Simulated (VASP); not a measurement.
# Fe (P6_3/mmc) in VASP: a series of runs

The runs below take Fe through density of states, electric field gradients, with PBEsol.

All numbers are computed with VASP 6.6.1; they aren't measurements. Logs are shortened: lines on timing, memory, paths and dates and some standing lists are left out, and cuts for length are marked.

## Step 1: The cell of the first run

Symmetry: P6_3/mmc, No. 194, hexagonal system. The conventional cell has a = 2.434 Å, b = 2.434 Å, c = 3.842 Å, α = 90.00°, β = 90.00°, γ = 120.00°. Fe (site symmetry -6m2) has 12 Fe at 2.38 to 2.43 Å within 3.1 Å.

## Step 2: Density of states, PBEsol

POSCAR

```
Fe
1.0
    2.4341575853      0.0000000000      0.0000000000
   -1.2170787927      2.1080423057      0.0000000000
    0.0000000000      0.0000000000      3.8419344700
Fe
2
Direct
    0.3333333333      0.6666666667      0.2500000000
    0.6666666667      0.3333333333      0.7500000000
```

INCAR.step1

```
PREC     = Accurate       # precision mode
ENCUT    = 520            # plane-wave cutoff, eV
EDIFF    = 1E-6           # SCF threshold, eV
ISMEAR   = -1             # smearing method
SIGMA    = 0.08           # smearing width, eV
LREAL    = F              # projectors in reciprocal space
LASPH    = T              # aspherical terms in the spheres
NELM     = 100            # most SCF steps
ALGO     = Normal         # electronic algorithm
ISIF     = 2              # what is computed and relaxed
LWAVE    = F              # write WAVECAR
LCHARG   = T              # write CHGCAR
LMAXMIX  = 4              # l up to which the mixer works
GGA      = PS             # functional
NBANDS   = 15             # bands
```

KPOINTS.step1

```
regular mesh
0
Gamma
  17 17 10
```

INCAR.step2

```
PREC     = Accurate       # precision mode
ENCUT    = 520            # plane-wave cutoff, eV
EDIFF    = 1E-6           # SCF threshold, eV
ISMEAR   = -5             # smearing method
SIGMA    = 0.08           # smearing width, eV
LREAL    = F              # projectors in reciprocal space
LASPH    = T              # aspherical terms in the spheres
NELM     = 100            # most SCF steps
ALGO     = Normal         # electronic algorithm
ISIF     = 2              # what is computed and relaxed
LWAVE    = F              # write WAVECAR
LCHARG   = F              # write CHGCAR
LMAXMIX  = 4              # l up to which the mixer works
GGA      = PS             # functional
LORBIT   = 10             # projections on sites
NBANDS   = 15             # bands
NEDOS    = 2001           # points of the DOS
ICHARG   = 11             # starting density
```

KPOINTS.step2

```
regular mesh
0
Gamma
  26 26 15
```

Potentials or basis: VASP PAW PBE potentials, release 64 (Fe).

Command:

```console
$ cat potpaw_PBE.64/Fe/POTCAR > POTCAR
$ cp INCAR.step1 INCAR
$ cp KPOINTS.step1 KPOINTS
$ mpirun -np 1 vasp_std > vasp.out
$ cp INCAR.step2 INCAR
$ cp KPOINTS.step2 KPOINTS
$ mpirun -np 1 vasp_std > vasp.out
```

OUTCAR:

```text
PREC = Accurate
   ENCUT = 520
   EDIFF = 1E-6
   ISMEAR = -5
   LREAL = F
   LASPH = T
   NELM = 100
   ISIF = 2
   GGA = PS
   LORBIT = 10
   ICHARG = 11

 ion  position               nearest neighbor table
   1  0.333  0.667  0.250-   2 2.38   2 2.38   2 2.38   2 2.38   2 2.38   2 2.38
   2  0.667  0.333  0.750-   1 2.38   1 2.38   1 2.38   1 2.38   1 2.38   1 2.38

  LATTYP: Found a hexagonal cell.
 ALAT       =     2.4341575853
 C/A-ratio  =     1.5783425417

  Lattice vectors:

 A1 = (   2.4341575853,   0.0000000000,   0.0000000000)
 A2 = (  -1.2170787927,   2.1080423057,   0.0000000000)
 A3 = (   0.0000000000,   0.0000000000,   3.8419344700)

Analysis of symmetry for initial positions (statically):
=====================================================================
 Subroutine PRICEL returns:
 Original cell was already a primitive cell.

 Routine SETGRP: Setting up the symmetry group for a
 hexagonal supercell.

 Subroutine GETGRP returns: Found 24 space group operations
 (whereof 12 operations were pure point group operations)
 out of a pool of 24 trial point group operations.

The static configuration has the point symmetry D_3d.
 The point group associated with its full space group is D_6h.

Analysis of symmetry for dynamics (positions and initial velocities):
=====================================================================
 Subroutine PRICEL returns:
 Original cell was already a primitive cell.

 Routine SETGRP: Setting up the symmetry group for a
 hexagonal supercell.

 Subroutine GETGRP returns: Found 24 space group operations
 (whereof 12 operations were pure point group operations)
 out of a pool of 24 trial point group operations.

The dynamic configuration has the point symmetry D_3d.
 The point group associated with its full space group is D_6h.

 Subroutine INISYM returns: Found 24 space group operations
 (whereof 12 operations are pure point group operations),
 and found     1 'primitive' translations

----------------------------------------------------------------------------------------

                                     Primitive cell

  volume of cell :      19.7141

  direct lattice vectors                    reciprocal lattice vectors
     2.434157585  0.000000000  0.000000000     0.410819746  0.237186891  0.000000000
    -1.217078793  2.108042306  0.000000000     0.000000000  0.474373781  0.000000000
     0.000000000  0.000000000  3.841934470     0.000000000  0.000000000  0.260285543

  length of vectors
     2.434157585  2.434157585  3.841934470     0.474373781  0.474373781  0.260285543

  position of ions in fractional coordinates (direct lattice)
     0.333333333  0.666666667  0.250000000
     0.666666667  0.333333333  0.750000000

  ion indices of the primitive-cell ions
   primitive index   ion index
                 1           1
                 2           2

----------------------------------------------------------------------------------------

 KPOINTS: regular mesh

Automatic generation of k-mesh.
 Grid dimensions read from file:
 generate k-points for:   26   26   15

 Generating k-lattice:

  Cartesian coordinates                     Fractional coordinates (reciprocal lattice)
     0.015800759  0.009122573  0.000000000     0.038461538 -0.000000000  0.000000000
     0.000000000  0.018245145  0.000000000     0.000000000  0.038461538  0.000000000
     0.000000000  0.000000000  0.017352370     0.000000000  0.000000000  0.066666667

  Length of vectors
     0.018245145  0.018245145  0.017352370

  Shift w.r.t. Gamma in fractional coordinates (k-lattice)
     0.000000000  0.000000000  0.000000000

 TETIRR: Found   9997 inequivalent tetrahedra from    60840

 Subroutine IBZKPT returns following result:
 ===========================================

 Found    560 irreducible k-points:

 Following reciprocal coordinates:
            Coordinates               Weight
  0.000000  0.000000  0.000000      1.000000
  0.038462  0.000000  0.000000      6.000000
  0.076923  0.000000  0.000000      6.000000
  0.115385 -0.000000  0.000000      6.000000
  0.153846  0.000000  0.000000      6.000000
  0.192308  0.000000  0.000000      6.000000
[... 16 lines left out ...]
  0.346154  0.038462  0.000000     12.000000
  0.384615  0.038462  0.000000     12.000000
 [... further k-points ...]
   k-points           NKPTS =    560   k-points in BZ     NKDIM =    560   number of bands    NBANDS=     15
   number of dos      NEDOS =   2001   number of ions     NIONS =      2
   total plane-waves  NPLWV =   9720
   dimension x,y,z NGX =    18 NGY =   18 NGZ =   30
   dimension x,y,z NGXF=    36 NGYF=   36 NGZF=   60
   ions per type =               2
   NGX,Y,Z   is equivalent  to a cutoff of  12.29, 12.29, 12.98 a.u.
   NGXF,Y,Z  is equivalent  to a cutoff of  24.59, 24.59, 25.96 a.u.
 SYSTEM =  unknown system
   PREC   = accura    normal or accurate (medium, high low for compatibility)
   ISTART =      0    job   : 0-new  1-cont  2-samecut
   ICHARG =     11    charge: 1-file 2-atom 10-const
   ISPIN  =      1    spin polarized calculation?
   LNONCOLLINEAR =      F non collinear calculations
   LSORBIT =      F    spin-orbit coupling
   LASPH  =      T    aspherical Exc in radial PAW
   ENCUT  =  520.0 eV  38.22 Ry    6.18 a.u.   4.53  4.53  7.14*2*pi/ulx,y,z
   NELM   =    100;   NELMIN=  2; NELMDL=  0     # of ELM steps
   EDIFF  = 0.1E-05   stopping-criterion for ELM
   LREAL  =      F    real-space projection
   EDIFFG = 0.1E-04   stopping-criterion for IOM
   NSW    =      0    number of steps for IOM
   IBRION =     -1    ionic relax: 0-MD 1-quasi-New 2-CG
   NFREE  =      0    steps in history (QN), initial steepest desc. (CG)
   ISIF   =      2    stress and relaxation
   ISYM   =      2    0-nonsym 1-usesym 2-fastsym
   POTIM  = 0.5000    time-step for ionic-motion
   TEBEG  =    0.0;   TEEND  =   0.0 temperature during run
   PSTRESS=    0.0 pullay stress
   NELECT =      16.0000    total number of electrons
   NUPDOWN=      -1.0000    fix difference up-down
   EMIN   =  10.00;   EMAX   =-10.00  energy-range for DOS
   EFERMI =   0.00;   METHOD = LEGACY
   ISMEAR =    -5;   SIGMA  =   0.08  broadening in eV -4-tet -1-fermi 0-gaus
   EFERMI_NEDOS =   21; number of points for ismear=-14 and -15
   IALGO  =     38    algorithm
   IMIX   =      4    mixing-type and parameters
     AMIX     =   0.40;   BMIX     =  1.00
     AMIX_MAG =   1.60;   BMIX_MAG =  1.00
  volume/ion in A,a.u.               =       9.86        66.52
  Fermi-wavevector in a.u.,A,eV,Ry     =   1.527058  2.885721 31.727505  2.331906
  Thomas-Fermi vector in A             =   2.635006
   LORBIT       =     10    0 simple, 1 ext, 2 COOP (PROOUT), +10 PAW based schemes
   GGA     = PS    functional components
   LHFCALC =     F    Hartree Fock is set to
   AEXX    =    0.0000 exact exchange contribution
   IVDW    =     0    specifies the selected vdW correction
   LEPSILON=     F    determine dielectric tensor
   LRPA    =     F    only Hartree local field effects (RPA)
 non-spin polarized calculation
 Fermi weights with tetrahedron method with Bloechl corrections
  energy-cutoff  :      520.00
  volume of cell :       19.71
 maximum number of plane-waves:       548

 number of electron      16.0000009 magnetization

 Free energy of the ion-electron system (eV)
  ---------------------------------------------------
  ext. energy  EPLUGINS =         0.00000000
  ---------------------------------------------------
  free energy    TOTEN  =       -17.87097388 eV

  energy without entropy =      -17.87097388  energy(sigma->0) =      -17.87097388

 E-fermi :   7.1270     XC(G=0): -14.1479

 val. band max:        7.2002021956   @ k =   0.4231   0.0000   0.2667
 cond. band min:       7.1151372722   @ k =   0.3846   0.0000   0.3333
 fundamental gap:     -0.0850649234
 Fermi energy:         7.1270022082

 k-point     1 :       0.0000    0.0000    0.0000
  band No.  band energies     occupation
      1      -2.0271      2.00000
      2       1.9641      2.00000
      3       5.3833      2.00000
      4       5.3833      2.00000
      5       5.5308      2.00000
      6       5.8790      2.00000
      7       5.8790      2.00000
      8       6.2321      2.00000
      9       6.2321      2.00000
     10       7.6673     -0.84256
     11       7.8796      0.00000
     12       7.8796      0.00000
     13      16.2425      0.00000
     14      29.2626      0.00000
     15      33.0393      0.00000

 k-point     2 :       0.0385    0.0000    0.0000
  band No.  band energies     occupation
      1      -1.9704      2.00000
      2       2.0018      2.00000
      3       5.2790      2.00000
      4       5.4160      2.00000
      5       5.6222      2.00000
      6       5.8616      2.00000
      7       5.9076      2.00000
      8       6.1966      2.00000
      9       6.2089      2.00000
     10       7.1072      1.59386
     11       7.8911      0.00000
     12       8.5063      0.00000
     13      16.2447      0.00000
     14      29.0706      0.00000
     15      32.1459      0.00000

 k-point     3 :       0.0769    0.0000    0.0000
  band No.  band energies     occupation
      1      -1.8016      2.00000
      2       2.1112      2.00000
      3       5.1070      2.00000
      4       5.5129      2.00000
      5       5.7467      2.00000
      6       5.8253      2.00000
      7       5.9923      2.00000
      8       6.0375      2.00000
      9       6.1429      2.00000
     10       6.5907      2.00000
     11       7.9229      0.00000
     12       9.2763      0.00000
     13      16.2521      0.00000
     14      28.3769      0.00000
     15      31.0108      0.00000
[... 343 lines left out ...]
 k-point    23 :       0.3462    0.0385    0.0000
  band No.  band energies     occupation
      1       1.7517      2.00000
      2       2.7573      2.00000
      3       3.1361      2.00000
      4       4.4470      2.00000
      5       5.1990      2.00000
      6       5.6732      2.00000
      7       5.7472      2.00000
      8       7.5385      0.00000
      9       7.6136      0.00000
     10       8.1112      0.00000
     11       8.2271      0.00000
     12      15.3170      0.00000
     13      16.1673      0.00000
     14      18.6965      0.00000
     15      23.7957      0.00000

 k-point    24 :       0.3846    0.0385    0.0000
  band No.  band energies     occupation
      1       2.0882      2.00000
      2       2.6501      2.00000
      3       2.9562      2.00000
      4       4.6212      2.00000
      5       5.1276      2.00000
      6       5.6032      2.00000
      7       5.8700      2.00000
      8       7.7554      0.00000
      9       7.8872      0.00000
     10       8.2439      0.00000
     11       8.6529      0.00000
     12      14.2291      0.00000
     13      17.1277      0.00000
     14      18.8282      0.00000
     15      23.2686      0.00000

 [... further k-points ...]
[... 5 lines left out ...]
  --------------------------------------------------------------------------------------
  -------------------------------------------------------------------------------------
  Total       -0.5285373     -0.5285373     -0.4691515      0.0000000      0.0000000      0.0000000
  in kB      -42.9544559    -42.9544559    -38.1281488      0.0000000      0.0000000      0.0000000
  external PRESSURE =     -41.3456869 kB  Pullay stress =       0.0000000 kB

 VOLUME and BASIS-vectors are now :
 -----------------------------------------------------------------------------
  energy-cutoff  :      520.00
  volume of cell :       19.71
      direct lattice vectors                 reciprocal lattice vectors
     2.434157585  0.000000000  0.000000000     0.410819746  0.237186891  0.000000000
    -1.217078793  2.108042306  0.000000000     0.000000000  0.474373781  0.000000000
     0.000000000  0.000000000  3.841934470     0.000000000  0.000000000  0.260285543

 POSITION                                       TOTAL-FORCE (eV/Angst)
 -----------------------------------------------------------------------------------
     -0.00000      1.40536      0.96048         0.000000     -0.000000      0.000000
      1.21708      0.70268      2.88145        -0.000000      0.000000      0.000000
 -----------------------------------------------------------------------------------
    total drift:                                0.000000     -0.000000     -0.000000

  FREE ENERGIE OF THE ION-ELECTRON SYSTEM (eV)
  ---------------------------------------------------
  free  energy   TOTEN  =       -17.8709738838 eV

  energy  without entropy=      -17.8709738838  energy(sigma->0) =      -17.87097388

 total charge

# of ion       s       p       d       tot
------------------------------------------
    1        0.556   0.679   6.370   7.604
    2        0.556   0.679   6.370   7.604
--------------------------------------------------
tot          1.112   1.357  12.739  15.208
```

Run time: 1.9 min. Hardware: 1 thread of Intel Xeon Platinum 8124M at 3.00GHz (Skylake/Cascade Lake), shared host; peak memory 0.27 GiB.

Results:

```
Valence electrons inside the program's atomic spheres : Fe 7.60
```

Caveat: the PAW data sets were made with another functional, which shifts forces and pressure a little; the run has no spin polarisation; tetrahedron occupations give inexact forces and stress in metals. Spin polarisation is off, so any magnetic state and its effect on volume and gap are missing.

## Step 3: Electric field gradients, PBEsol (volume scaled by 0.96)

INCAR

```
SYSTEM = Fe
PREC = Accurate
ENCUT = 520
EDIFF = 1E-8
ISMEAR = -1
SIGMA = 0.08
LREAL = .FALSE.
LASPH = .TRUE.
NELM = 60
ALGO = Normal
ISIF = 2
LWAVE = .FALSE.
LCHARG = .FALSE.
GGA = PS
LEFG = .TRUE.
NBANDS = 15
```

KPOINTS

```
Automatic mesh
0
G
  17 17 10
  0 0 0
```

POSCAR

```
Fe
1.0
    2.4012595311      0.0000000000      0.0000000000
   -1.2006297656      2.0795517550      0.0000000000
    0.0000000000      0.0000000000      3.7900100715
Fe
2
Direct
    0.3333333333      0.6666666667      0.2500000000
    0.6666666667      0.3333333333      0.7500000000
```

Potentials or basis: VASP PAW PBE potentials, release 64 (Fe).

Command:

```console
$ cat potpaw_PBE.64/Fe/POTCAR > POTCAR
$ mpirun -np 1 vasp_std > vasp.out
```

OUTCAR:

```text
SYSTEM = Fe
   PREC = Accurate
   ENCUT = 520
   EDIFF = 1E-8
   ISMEAR = -1
   LREAL = .FALSE.
   LASPH = .TRUE.
   NELM = 60
   ISIF = 2
   GGA = PS

 ion  position               nearest neighbor table
   1  0.333  0.667  0.250-   2 2.35   2 2.35   2 2.35   2 2.35   2 2.35   2 2.35
   2  0.667  0.333  0.750-   1 2.35   1 2.35   1 2.35   1 2.35   1 2.35   1 2.35

  LATTYP: Found a hexagonal cell.
 ALAT       =     2.4012595311
 C/A-ratio  =     1.5783425417

  Lattice vectors:

 A1 = (   2.4012595311,   0.0000000000,   0.0000000000)
 A2 = (  -1.2006297656,   2.0795517550,   0.0000000000)
[... 647 lines left out ...]
  free  energy   TOTEN  =       -17.8698843358 eV

  energy  without entropy=      -17.8196392714  energy(sigma->0) =      -17.84476180

 Electric field gradients (V/A^2)
---------------------------------------------------------------------
 ion       V_xx      V_yy      V_zz      V_xy      V_xz      V_yz
---------------------------------------------------------------------
   1       4.392     4.393    -8.785     0.001     0.000    -0.000
   2       4.392     4.393    -8.785     0.001    -0.000     0.000
---------------------------------------------------------------------

 Electric field gradients after diagonalization (V/A^2)
 (convention: |V_zz| > |V_xx| > |V_yy|)
----------------------------------------------------------------------
 ion       V_xx      V_yy      V_zz     asymmetry (V_yy - V_xx)/ V_zz
----------------------------------------------------------------------
   1       4.393     4.392    -8.785       0.000
   2       4.393     4.392    -8.785       0.000
----------------------------------------------------------------------

           NMR quadrupolar parameters

 Cq : quadrupolar parameter    Cq=e*Q*V_zz/h
 eta: asymmetry parameters     (V_yy - V_xx)/ V_zz
 Q  : nuclear electric quadrupole moment in mb (millibarn)
----------------------------------------------------------------------
 ion       Cq(MHz)       eta       Q (mb)
----------------------------------------------------------------------
   1      -0.021       0.000       1.000
   2      -0.021       0.000       1.000
----------------------------------------------------------------------
```

It took 45 s on 1 thread of Intel Xeon 6975P-C, shared host; peak memory 0.16 GiB.

What came out:

* Free energy: -17.8699 eV
* Pressure: 12.5 GPa
* Band gap on the k mesh: zero (band 8 reaches 8.55 eV, above the bottom of band 9 at 6.51 eV)

Electric field gradients, principal values (V/Å²):
```tsv
atom	least	middle	greatest (by size)
1 Fe	4.392	4.393	-8.785
2 Fe	4.392	4.393	-8.785
```

Caveat: without QUAD_EFG the Cq values of the log hold for a quadrupole moment of 1 mb, not for the nuclei; the PAW data sets were made with another functional, which shifts forces and pressure a little; the run has no spin polarisation. Spin polarisation is off, so any magnetic state and its effect on volume and gap are missing.

(Continued in part 2 of 3.)
